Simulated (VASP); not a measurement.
# HfO2 in VASP: a series of runs, part 3 of 3

VASP 6.6.1. The steps go on from the part before.

### 5 Single point, PBE+D3(BJ)

Contents of INCAR:

```
SYSTEM = HfO2
PREC = Accurate
ENCUT = 520
EDIFF = 1E-6
ISMEAR = 0
SIGMA = 0.1
LREAL = .FALSE.
LASPH = .TRUE.
NELM = 120
ALGO = Normal
ISIF = 2
LWAVE = .FALSE.
LCHARG = .FALSE.
LDIPOL = .TRUE.
IDIPOL = 3
DIPOL = 0.5 0.5 0.500
GGA = PE
IVDW = 12
NBANDS = 18
GGA_COMPAT = .FALSE.
NELMDL = -8
```

Contents of KPOINTS:

```
regular mesh
0
G
  9 9 1
  0 0 0
```

Contents of POSCAR:

```
HfO2
1.0
    3.2425800000      0.0000000000      0.0000000000
   -1.6212900000      2.8081566538      0.0000000000
    0.0000000000      0.0000000000     32.0000000000
Hf O
1 2
Direct
    0.0000000000      0.0000000000      0.5000000000
    0.3333333333      0.6666666667      0.5429723452
    0.6666666667      0.3333333333      0.4570276548
```

Potentials or basis: VASP PAW PBE potentials, release 64 (Hf_pv, O).

Started as:

```bash
cat potpaw_PBE.64/Hf_pv/POTCAR potpaw_PBE.64/O/POTCAR > POTCAR
mpirun -np 1 vasp_std > vasp.out
```

OUTCAR:

```text
SYSTEM = HfO2
   PREC = Accurate
   ENCUT = 520
   EDIFF = 1E-6
   ISMEAR = 0
   LREAL = .FALSE.
   LASPH = .TRUE.
   NELM = 120
   ISIF = 2
   GGA = PE
   IVDW = 12
   NELMDL = -8
 IVDW          = 12

 ion  position               nearest neighbor table
   1  0.000  0.000  0.500-   2 2.32   3 2.32   2 2.32   3 2.32   3 2.32   2 2.32
   2  0.333  0.667  0.543-   1 2.32   1 2.32   1 2.32
   3  0.667  0.333  0.457-   1 2.32   1 2.32   1 2.32

  LATTYP: Found a hexagonal cell.
 ALAT       =     3.2425800000
 C/A-ratio  =     9.8686848127

  Lattice vectors:

 A1 = (   3.2425800000,   0.0000000000,   0.0000000000)
 A2 = (  -1.6212900000,   2.8081566538,   0.0000000000)
 A3 = (   0.0000000000,   0.0000000000,  32.0000000000)

Analysis of symmetry for initial positions (statically):
=====================================================================
 Subroutine PRICEL returns:
 Original cell was already a primitive cell.

 Routine SETGRP: Setting up the symmetry group for a
 hexagonal supercell.

 Subroutine GETGRP returns: Found 12 space group operations
 (whereof 12 operations were pure point group operations)
[... 161 lines left out ...]
 fundamental gap:      2.5054360991
 Fermi energy:        -7.0359387786

 k-point     1 :       0.0000    0.0000    0.0000
  band No.  band energies     occupation
      1     -37.4579      2.00000
      2     -37.2680      2.00000
      3     -37.2680      2.00000
      4     -23.5724      2.00000
      5     -22.8013      2.00000
      6     -10.8708      2.00000
[... 229 lines left out ...]
      5     -22.8744      2.00000
      6      -9.6809      2.00000
[... 10 lines left out ...]
     17       3.8052      0.00000
     18       5.7938      0.00000

------------------------ aborting loop because EDIFF is reached ----------------------------------------

 vacuum level on the upper side and lower side of the slab       (xc-potential included)        -0.074        -0.074

 Edisp (eV)   -0.30575

 E8    (eV) :    -0.1394

  FORCE on cell =-STRESS in cart. coord.  units (eV):
  Direction    XX          YY          ZZ          XY          YZ          ZX
  --------------------------------------------------------------------------------------
  -------------------------------------------------------------------------------------
  Total      -5.20012    -5.20012   -14.61842    -0.00000     0.00000     0.00000
  in kB     -28.59315   -28.59315   -80.38021    -0.00000     0.00000     0.00000
  external pressure =      -45.86 kB  Pullay stress =        0.00 kB

 VOLUME and BASIS-vectors are now :
 -----------------------------------------------------------------------------
  energy-cutoff  :      520.00
  volume of cell :      291.38
      direct lattice vectors                 reciprocal lattice vectors
     3.242580000  0.000000000  0.000000000     0.308396400  0.178052745  0.000000000
    -1.621290000  2.808156654  0.000000000     0.000000000  0.356105490  0.000000000
     0.000000000  0.000000000 32.000000000     0.000000000  0.000000000  0.031250000

 POSITION                                       TOTAL-FORCE (eV/Angst)
 -----------------------------------------------------------------------------------
      0.00000      0.00000     16.00000        -0.000000      0.000000     -0.000000
     -0.00000      1.87210     17.37512        -0.000000     -0.000000     -5.299019
      1.62129      0.93605     14.62488         0.000000      0.000000      5.299019
 -----------------------------------------------------------------------------------
    total drift:                                0.000000      0.000000     -0.000000

  FREE ENERGIE OF THE ION-ELECTRON SYSTEM (eV)
  ---------------------------------------------------
  free  energy   TOTEN  =       -27.6986117335 eV

  energy  without entropy=      -27.6986117335  energy(sigma->0) =      -27.69861173

 vacuum level on the upper side and lower side of the slab         1.352         1.352
```

Run time: 60 s. Hardware: 1 thread of Intel Xeon 6975P-C (Granite Rapids), shared host; peak memory 0.38 GiB.

What came out:

- Free energy: -27.6986 eV
- Largest force: 5.299 eV/Å
- Band gap on the k mesh: 2.51 eV, indirect (least direct gap 2.93 eV)
- Dispersion energy per atom: -0.102 eV

Forces in eV/Å, atoms in the order of the input:
```
Hf   0.000  0.000  0.000
O    0.000  0.000 -5.299
O    0.000  0.000  5.299
```

Caveat: spin-orbit coupling is left out, which moves the levels of the heavy elements.

### 6 Single point, PBE+D3(BJ)

Contents of INCAR:

```
SYSTEM = HfO2
ALGO = Normal
DIPOL = 0.5 0.5 0.500
EDIFF = 1E-6
ENCUT = 520
GGA = PE
GGA_COMPAT = .FALSE.
IDIPOL = 3
ISIF = 2
ISMEAR = 0
IVDW = 12
LASPH = .TRUE.
LCHARG = .FALSE.
LDIPOL = .TRUE.
LREAL = .FALSE.
LWAVE = .FALSE.
NBANDS = 18
NELM = 120
NELMDL = -8
PREC = Accurate
SIGMA = 0.02
```

Contents of KPOINTS:

```
k-points
0
G
  9 9 1
  0 0 0
```

Contents of POSCAR:

```
HfO2
1.0
    3.2429183019      0.0000000000      0.0000000000
   -1.6214591509      2.8084496318      0.0000000000
    0.0000000000      0.0000000000     32.0000000000
Hf O
1 2
Direct
    0.0000000000      0.0000000000      0.5000000000
    0.3333333333      0.6666666667      0.5304231442
    0.6666666667      0.3333333333      0.4695768558
```

Potentials or basis: VASP PAW PBE potentials, release 64 (Hf_pv, O).

Started as:

```bash
cat potpaw_PBE.64/Hf_pv/POTCAR potpaw_PBE.64/O/POTCAR > POTCAR
mpirun -np 1 vasp_std > vasp.out
```

OUTCAR:

```text
SYSTEM = HfO2
   EDIFF = 1E-6
   ENCUT = 520
   GGA = PE
   ISIF = 2
   ISMEAR = 0
   IVDW = 12
   LASPH = .TRUE.
   LREAL = .FALSE.
   NELM = 120
   NELMDL = -8
   PREC = Accurate
 IVDW          = 12

 ion  position               nearest neighbor table
   1  0.000  0.000  0.500-   2 2.11   3 2.11   2 2.11   3 2.11   3 2.11   2 2.11
   2  0.333  0.667  0.530-   1 2.11   1 2.11   1 2.11
   3  0.667  0.333  0.470-   1 2.11   1 2.11   1 2.11

  LATTYP: Found a hexagonal cell.
 ALAT       =     3.2429183019
 C/A-ratio  =     9.8676553095

[... 439 lines left out ...]

  FORCE on cell =-STRESS in cart. coord.  units (eV):
  Direction    XX          YY          ZZ          XY          YZ          ZX
  --------------------------------------------------------------------------------------
  -------------------------------------------------------------------------------------
  Total      -0.78410    -0.78410    -0.45080    -0.00000     0.00000     0.00000
  in kB      -4.31051    -4.31051    -2.47824    -0.00000     0.00000     0.00000
  external pressure =       -3.70 kB  Pullay stress =        0.00 kB

 VOLUME and BASIS-vectors are now :
 -----------------------------------------------------------------------------
  energy-cutoff  :      520.00
  volume of cell :      291.44
      direct lattice vectors                 reciprocal lattice vectors
     3.242918302  0.000000000  0.000000000     0.308364228  0.178034170  0.000000000
    -1.621459151  2.808449632  0.000000000     0.000000000  0.356068341  0.000000000
     0.000000000  0.000000000 32.000000000     0.000000000  0.000000000  0.031250000

 POSITION                                       TOTAL-FORCE (eV/Angst)
 -----------------------------------------------------------------------------------
      0.00000      0.00000     16.00000        -0.000000      0.000000      0.000000
     -0.00000      1.87230     16.97354         0.000000      0.000000     -0.207636
      1.62146      0.93615     15.02646        -0.000000     -0.000000      0.207636
 -----------------------------------------------------------------------------------
    total drift:                                0.000000      0.000000     -0.000000

  FREE ENERGIE OF THE ION-ELECTRON SYSTEM (eV)
  ---------------------------------------------------
  free  energy   TOTEN  =       -30.1574060415 eV

  energy  without entropy=      -30.1574060415  energy(sigma->0) =      -30.15740604

 vacuum level on the upper side and lower side of the slab         1.249         1.249
```

OSZICAR:

```text
N       E                     dE             d eps       ncg     rms          rms(c)
DAV:   1     0.148827178699E+03    0.14883E+03   -0.99172E+03   544   0.885E+02
DAV:   2    -0.111822906939E+02   -0.16001E+03   -0.15257E+03   580   0.201E+02
DAV:   3    -0.349862684832E+02   -0.23804E+02   -0.23731E+02   548   0.808E+01
[... 17 lines left out ...]
DAV:  21    -0.298366078246E+02   -0.54720E-04   -0.19562E-06   528   0.418E-03    0.763E-04
DAV:  22    -0.298366193785E+02   -0.11554E-04   -0.15779E-07   552   0.153E-03    0.439E-04
DAV:  23    -0.298366286785E+02   -0.93000E-05   -0.25621E-07   418   0.149E-03    0.367E-04
DAV:  24    -0.298366306581E+02   -0.19795E-05   -0.68299E-08   486   0.785E-04    0.328E-04
DAV:  25    -0.298366313209E+02   -0.66286E-06   -0.55668E-09   508   0.312E-04
   1 F= -.30157406E+02 E0= -.30157406E+02  d E =-.244061E-32
```

It took 48 s on 1 thread of Intel Xeon 6975P-C (Granite Rapids), shared host; peak memory 0.39 GiB.

Results:

```
Free energy                : -30.1574 eV
Largest force              : 0.208 eV/Å
Band gap on the k mesh     : 4.88 eV, indirect (least direct gap 5.08 eV)
Dispersion energy per atom : -0.107 eV
```

Forces in eV/Å, atoms in the order of the input:
```
Hf   0.000  0.000  0.000
O    0.000  0.000 -0.208
O    0.000  0.000  0.208
```

Levels at points of the mesh, in eV from the valence-band top:
| k point | band 9 | band 10 | band 11 | band 12 | band 13 | band 14 |
| --- | --- | --- | --- | --- | --- | --- |
| (0.00, 0.00, 0.00) | -0.60 | -0.23 | -0.23 | 5.16 | 5.16 | 5.57 |

Caveat: spin-orbit coupling is left out, which moves the levels of the heavy elements.

### 7 Summary

```csv
cell,k mesh,smearing,gap on the mesh (eV),largest force (eV/Å)
"a = 3.243, b = 3.243, c = 32.000 Å, angles 90.0, 90.0, 120.0°, 3 atoms",6 × 6 × 1,gaussian 0.1 eV,2.47,5.30
"a = 3.243, b = 3.243, c = 21.394 Å, angles 90.0, 90.0, 120.0°, 3 atoms",9 × 9 × 1,gaussian 0.05 eV,4.88,0.21
"a = 3.243, b = 3.243, c = 32.000 Å, angles 90.0, 90.0, 120.0°, 3 atoms",9 × 9 × 1,gaussian 0.1 eV,2.51,5.30
"a = 3.243, b = 3.243, c = 32.000 Å, angles 90.0, 90.0, 120.0°, 3 atoms",9 × 9 × 1,gaussian 0.02 eV,4.88,0.21
```

Alike in all rows: task single point; level PBE+D3(BJ); potentials or basis VASP PAW PBE potentials, release 64 (Hf_pv, O); no spin polarisation; cutoff (eV) 520.

On the cell as given the gap runs from 2.47 eV (PBE+D3(BJ)) to 4.88 eV (PBE+D3(BJ)); the meshes differ, which moves gaps too.

Caveats: spin-orbit coupling is left out, which moves the levels of the heavy elements.

Absolute energies hang on the potentials; compare differences alone.
